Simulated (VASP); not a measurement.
# Ga2PdS2 (Immm) in VASP: single point with PBE

Aim: the single point of Ga2PdS2 with PBE.

Everything below comes from runs of VASP 6.6.1. Logs are shortened: lines on timing, memory, paths and dates and some standing lists are left out, and cuts for length are marked.

### 1 The cell of the first run

It takes space group Immm (No. 71, orthorhombic). Conventional cell: a = 3.635 Å, b = 7.094 Å, c = 7.505 Å, α = 90.00°, β = 90.00°, γ = 90.00°. Within 3.9 Å of Ga (site symmetry mm2) lie 6 S at 2.81 to 3.02 Å and 3 Ga at 2.89 to 3.64 Å and 4 Pd at 2.94 to 3.83 Å. Within 3.2 Å of Pd (site symmetry mmm) lie 4 S at 2.43 Å and 4 Ga at 2.94 Å. S (site symmetry m2m) has 2 Pd at 2.43 Å and 6 Ga at 2.81 to 3.02 Å and 1 S at 3.22 Å within 3.3 Å.

### 2 Single point, PBE

The input, INCAR:

```
SYSTEM = Ga2PdS2
PREC = Accurate
ENCUT = 500
EDIFF = 1E-6
ISMEAR = 0
SIGMA = 0.15
LREAL = .FALSE.
LASPH = .TRUE.
NELM = 120
ALGO = Normal
ISIF = 2
LWAVE = .FALSE.
LCHARG = .FALSE.
GGA = PE
NBANDS = 32
GGA_COMPAT = .FALSE.
```

The input, KPOINTS:

```
Automatic mesh
0
G
  4 4 4
  0 0 0
```

The input, POSCAR:

```
Ga2PdS2
1.0
   -1.8175328816      3.5469795156      3.7526733380
    1.8175328816     -3.5469795156      3.7526733380
    1.8175328816      3.5469795156     -3.7526733380
Ga Pd S
2 1 2
Direct
    0.6924464964      0.1924464964      0.5000000000
    0.3075535036      0.8075535036      0.5000000000
    0.0000000000      0.0000000000      0.0000000000
    0.7729189503      0.5000000000      0.2729189503
    0.2270810497      0.5000000000      0.7270810497
```

Potentials or basis: VASP PAW PBE potentials, release 64 (Ga_d, Pd, S).

On the command line:

```
$ cat potpaw_PBE.64/Ga_d/POTCAR potpaw_PBE.64/Pd/POTCAR potpaw_PBE.64/S/POTCAR > POTCAR
$ mpirun -np 1 vasp_std > vasp.out
```

OUTCAR:

```text
SYSTEM = Ga2PdS2
   PREC = Accurate
   ENCUT = 500
   EDIFF = 1E-6
   ISMEAR = 0
   LREAL = .FALSE.
   LASPH = .TRUE.
   NELM = 120
   ISIF = 2
   GGA = PE

 ion  position               nearest neighbor table
   1  0.692  0.192  0.500-   4 2.81   5 2.81   2 2.89   3 2.94   3 2.94
   2  0.308  0.808  0.500-   5 2.81   4 2.81   1 2.89   3 2.94   3 2.94
   3  0.000  0.000  0.000-   5 2.43   4 2.43   5 2.43   4 2.43   2 2.94   1 2.94   1 2.94   2 2.94

   4  0.773  0.500  0.273-   3 2.43   3 2.43   1 2.81   2 2.81
   5  0.227  0.500  0.727-   3 2.43   3 2.43   2 2.81   1 2.81

  LATTYP: Found a body centered orthorhombic cell.
 ALAT       =     3.6350657632
 B/A-ratio  =     1.9515352660
 C/A-ratio  =     2.0647072611

  Lattice vectors:

 A1 = (  -1.8175328816,   3.5469795156,   3.7526733380)
 A2 = (   1.8175328816,  -3.5469795156,   3.7526733380)
 A3 = (   1.8175328816,   3.5469795156,  -3.7526733380)

Analysis of symmetry for initial positions (statically):
=====================================================================
 Subroutine PRICEL returns:
 Original cell was already a primitive cell.

 Routine SETGRP: Setting up the symmetry group for a
 body centered orthorhombic supercell.

 Subroutine GETGRP returns: Found  8 space group operations
 (whereof  8 operations were pure point group operations)
 out of a pool of  8 trial point group operations.

The static configuration has the point symmetry D_2h.

Analysis of symmetry for dynamics (positions and initial velocities):
=====================================================================
 Subroutine PRICEL returns:
 Original cell was already a primitive cell.

 Routine SETGRP: Setting up the symmetry group for a
 body centered orthorhombic supercell.

 Subroutine GETGRP returns: Found  8 space group operations
 (whereof  8 operations were pure point group operations)
 out of a pool of  8 trial point group operations.

The dynamic configuration has the point symmetry D_2h.

 Subroutine INISYM returns: Found  8 space group operations
 (whereof  8 operations are pure point group operations),
 and found     1 'primitive' translations

----------------------------------------------------------------------------------------

                                     Primitive cell

  volume of cell :      96.7702

  direct lattice vectors                    reciprocal lattice vectors
    -1.817532882  3.546979516  3.752673338     0.000000000  0.140965009  0.133238349
     1.817532882 -3.546979516  3.752673338     0.275098187  0.000000000  0.133238349
     1.817532882  3.546979516 -3.752673338     0.275098187  0.140965009  0.000000000

  length of vectors
     5.474216532  5.474216532  5.474216532     0.193968017  0.305665618  0.309111867

  position of ions in fractional coordinates (direct lattice)
     0.692446496  0.192446496  0.500000000
     0.307553504  0.807553504  0.500000000
     0.000000000  0.000000000  0.000000000
     0.772918950  0.500000000  0.272918950
     0.227081050  0.500000000  0.727081050

  ion indices of the primitive-cell ions
   primitive index   ion index
                 1           1
                 2           2
                 3           3
                 4           4
                 5           5

----------------------------------------------------------------------------------------

 KPOINTS: Automatic mesh

Automatic generation of k-mesh.
 Grid dimensions read from file:
 generate k-points for:    4    4    4

 Generating k-lattice:

  Cartesian coordinates                     Fractional coordinates (reciprocal lattice)
     0.000000000  0.035241252  0.033309587     0.250000000  0.000000000  0.000000000
     0.068774547  0.000000000  0.033309587     0.000000000  0.250000000 -0.000000000
     0.068774547  0.035241252  0.000000000     0.000000000 -0.000000000  0.250000000

  Length of vectors
     0.048492004  0.076416404  0.077277967

  Shift w.r.t. Gamma in fractional coordinates (k-lattice)
     0.000000000  0.000000000  0.000000000

 Subroutine IBZKPT returns following result:
 ===========================================

 Found     18 irreducible k-points:

 Following reciprocal coordinates:
            Coordinates               Weight
  0.000000  0.000000  0.000000      1.000000
  0.250000  0.000000  0.000000      4.000000
  0.500000  0.000000  0.000000      2.000000
  0.000000  0.250000 -0.000000      4.000000
  0.250000  0.250000  0.000000      8.000000
  0.500000  0.250000  0.000000      8.000000
[... 10 lines left out ...]
 -0.250000 -0.250000  0.250000      2.000000
  0.500000  0.500000  0.500000      1.000000
   k-points           NKPTS =     18   k-points in BZ     NKDIM =     18   number of bands    NBANDS=     32
   number of dos      NEDOS =    301   number of ions     NIONS =      5
   total plane-waves  NPLWV =  64000
   dimension x,y,z NGX =    40 NGY =   40 NGZ =   40
   dimension x,y,z NGXF=    80 NGYF=   80 NGZF=   80
   ions per type =               2   1   2
   NGX,Y,Z   is equivalent  to a cutoff of  12.15, 12.15, 12.15 a.u.
   NGXF,Y,Z  is equivalent  to a cutoff of  24.30, 24.30, 24.30 a.u.
 SYSTEM =  Ga2PdS2
   PREC   = accura    normal or accurate (medium, high low for compatibility)
   ISTART =      0    job   : 0-new  1-cont  2-samecut
   ICHARG =      2    charge: 1-file 2-atom 10-const
   ISPIN  =      1    spin polarized calculation?
   LNONCOLLINEAR =      F non collinear calculations
   LSORBIT =      F    spin-orbit coupling
   LASPH  =      T    aspherical Exc in radial PAW
   ENCUT  =  500.0 eV  36.75 Ry    6.06 a.u.   9.98  9.98  9.98*2*pi/ulx,y,z
   NELM   =    120;   NELMIN=  2; NELMDL= -5     # of ELM steps
   EDIFF  = 0.1E-05   stopping-criterion for ELM
   LREAL  =      F    real-space projection
   EDIFFG = 0.1E-04   stopping-criterion for IOM
   NSW    =      0    number of steps for IOM
   IBRION =     -1    ionic relax: 0-MD 1-quasi-New 2-CG
   NFREE  =      0    steps in history (QN), initial steepest desc. (CG)
   ISIF   =      2    stress and relaxation
   ISYM   =      2    0-nonsym 1-usesym 2-fastsym
   POTIM  = 0.5000    time-step for ionic-motion
   TEBEG  =    0.0;   TEEND  =   0.0 temperature during run
   PSTRESS=    0.0 pullay stress
   NELECT =      48.0000    total number of electrons
   NUPDOWN=      -1.0000    fix difference up-down
   EMIN   =  10.00;   EMAX   =-10.00  energy-range for DOS
   EFERMI =   0.00;   METHOD = LEGACY
   ISMEAR =     0;   SIGMA  =   0.15  broadening in eV -4-tet -1-fermi 0-gaus
   EFERMI_NEDOS =   21; number of points for ismear=-14 and -15
   IALGO  =     38    algorithm
   IMIX   =      4    mixing-type and parameters
     AMIX     =   0.40;   BMIX     =  1.00
     AMIX_MAG =   1.60;   BMIX_MAG =  1.00
  volume/ion in A,a.u.               =      19.35       130.61
  Fermi-wavevector in a.u.,A,eV,Ry     =   1.295909  2.448914 22.849372  1.679381
  Thomas-Fermi vector in A             =   2.427399
   LORBIT       =      0    0 simple, 1 ext, 2 COOP (PROOUT), +10 PAW based schemes
   GGA     = PE    functional components
   LHFCALC =     F    Hartree Fock is set to
   AEXX    =    0.0000 exact exchange contribution
   IVDW    =     0    specifies the selected vdW correction
   LEPSILON=     F    determine dielectric tensor
   LRPA    =     F    only Hartree local field effects (RPA)
 non-spin polarized calculation
 Gauss-broadening in eV      SIGMA  =   0.15
  energy-cutoff  :      500.00
  volume of cell :       96.77
 maximum number of plane-waves:      2472
   NGX = 19   NGY = 19   NGZ = 19

 number of electron      48.0000003 magnetization

 Free energy of the ion-electron system (eV)
  ---------------------------------------------------
  ext. energy  EPLUGINS =         0.00000000
  ---------------------------------------------------
  free energy    TOTEN  =       -20.24991252 eV

  energy without entropy =      -20.22769243  energy(sigma->0) =      -20.23880247

 E-fermi :   5.7346     XC(G=0): -10.5490

 val. band max:        5.7139927304   @ k =  -0.2500   0.5000   0.2500
 cond. band min:       5.7475748272   @ k =   0.2500   0.5000   0.0000
 fundamental gap:      0.0335820968
 Fermi energy:         5.7346209538

 k-point     1 :       0.0000    0.0000    0.0000
  band No.  band energies     occupation
      1      -9.1111      2.00000
      2      -9.1060      2.00000
      3      -9.0156      2.00000
      4      -9.0033      2.00000
      5      -8.9986      2.00000
      6      -8.9921      2.00000
[... 24 lines left out ...]
     31      11.7588      0.00000
     32      12.0843      0.00000

 k-point     2 :       0.2500    0.0000    0.0000
  band No.  band energies     occupation
      1      -9.1056      2.00000
      2      -9.0636      2.00000
      3      -9.0148      2.00000
      4      -9.0060      2.00000
      5      -8.9995      2.00000
      6      -8.9889      2.00000
[... 24 lines left out ...]
     31      11.5449      0.00000
     32      12.2528      0.00000

 k-point     3 :       0.5000    0.0000    0.0000
  band No.  band energies     occupation
      1      -9.0674      2.00000
      2      -9.0553      2.00000
      3      -9.0119      2.00000
      4      -9.0072      2.00000
      5      -9.0002      2.00000
      6      -8.9900      2.00000
[... 24 lines left out ...]
     31      11.7282      0.00000
     32      11.7359      0.00000

 k-point     4 :       0.0000    0.2500   -0.0000
  band No.  band energies     occupation
      1      -9.0859      2.00000
      2      -9.0702      2.00000
      3      -9.0199      2.00000
      4      -9.0004      2.00000
      5      -8.9992      2.00000
      6      -8.9866      2.00000
[... 444 lines left out ...]
     31      11.4485      0.00000
     32      11.5912      0.00000

 k-point    17 :      -0.2500   -0.2500    0.2500
  band No.  band energies     occupation
      1      -9.0559      2.00000
      2      -9.0506      2.00000
      3      -9.0193      2.00000
      4      -9.0093      2.00000
      5      -9.0001      2.00000
      6      -8.9880      2.00000
[... 24 lines left out ...]
     31      11.6485      0.00000
     32      12.4807      0.00000

 k-point    18 :       0.5000    0.5000    0.5000
  band No.  band energies     occupation
      1      -9.1095      2.00000
      2      -9.0161      2.00000
      3      -9.0110      2.00000
      4      -9.0024      2.00000
      5      -8.9955      2.00000
      6      -8.9813      2.00000
[... 24 lines left out ...]
     31      11.4596      0.00000
     32      12.2914      0.00000

------------------------ aborting loop because EDIFF is reached ----------------------------------------

  FORCE on cell =-STRESS in cart. coord.  units (eV):
  Direction    XX          YY          ZZ          XY          YZ          ZX
  --------------------------------------------------------------------------------------
  -------------------------------------------------------------------------------------
  Total       -0.0335245      0.3625624      0.0134327     -0.0000000      0.0000000      0.0000000
  in kB       -0.5550480      6.0027687      0.2223982     -0.0000000      0.0000000      0.0000000
  external PRESSURE =       1.8900396 kB  Pullay stress =       0.0000000 kB

 VOLUME and BASIS-vectors are now :
 -----------------------------------------------------------------------------
  energy-cutoff  :      500.00
  volume of cell :       96.77
      direct lattice vectors                 reciprocal lattice vectors
    -1.817532882  3.546979516  3.752673338     0.000000000  0.140965009  0.133238349
     1.817532882 -3.546979516  3.752673338     0.275098187  0.000000000  0.133238349
     1.817532882  3.546979516 -3.752673338     0.275098187  0.140965009  0.000000000

 POSITION                                       TOTAL-FORCE (eV/Angst)
 -----------------------------------------------------------------------------------
     -0.00000      3.54698      1.44438         0.000000      0.000000      0.003257
      1.81753      0.00000      2.30830         0.000000      0.000000     -0.003257
      0.00000      0.00000      0.00000        -0.000000      0.000000      0.000000
      0.00000      1.93608      3.75267        -0.000000      0.020572     -0.000000
      1.81753      1.61090      0.00000        -0.000000     -0.020572     -0.000000
 -----------------------------------------------------------------------------------
    total drift:                               -0.000000     -0.000000      0.000000

  FREE ENERGIE OF THE ION-ELECTRON SYSTEM (eV)
  ---------------------------------------------------
  free  energy   TOTEN  =       -20.2499125154 eV

  energy  without entropy=      -20.2276924266  energy(sigma->0) =      -20.23880247
```

Wall time 60 s (1 thread of Intel Xeon 8481C, shared host); peak memory 0.26 GiB.

What came out:

```yaml
Free_energy: -20.2499 eV
Pressure: 0.2 GPa
Largest_force: 0.021 eV/Å
Band_gap_on_the_k_mesh: zero (bands 24 and 25 overlap by 1.79 eV)
```

Forces in eV/Å, atoms in the order of the input:
```
Ga   0.000  0.000  0.003
Ga   0.000  0.000 -0.003
Pd   0.000  0.000  0.000
S    0.000  0.021  0.000
S    0.000 -0.021  0.000
```

Levels at points of the mesh, in eV from the Fermi level:
| k point | band 21 | band 22 | band 23 | band 24 | band 25 | band 26 | band 27 | band 28 |
| --- | --- | --- | --- | --- | --- | --- | --- | --- |
| (0.00, 0.00, 0.00) | -2.46 | -2.21 | -2.17 | -1.66 | 0.96 | 3.31 | 3.70 | 3.81 |
| (0.50, 0.00, 0.00) | -2.28 | -1.53 | -0.17 | 0.22 | 0.54 | 1.68 | 3.06 | 3.78 |
| (0.00, 0.50, 0.00) | -2.70 | -2.68 | -2.54 | -1.31 | 0.85 | 1.11 | 2.79 | 2.85 |
| (0.50, 0.50, 0.00) | -2.64 | -1.66 | -1.65 | -0.40 | -0.32 | 0.93 | 2.44 | 2.61 |
| (0.50, 0.50, 0.50) | -1.92 | -1.00 | -0.66 | 1.09 | 1.13 | 1.47 | 2.68 | 3.69 |

Caveat: the k points lie up to 0.48 Å⁻¹ apart, too coarse for converged energies and pressures of a metal.

The gap in the log of VASP goes by the Fermi energy; the results here count the filled bands.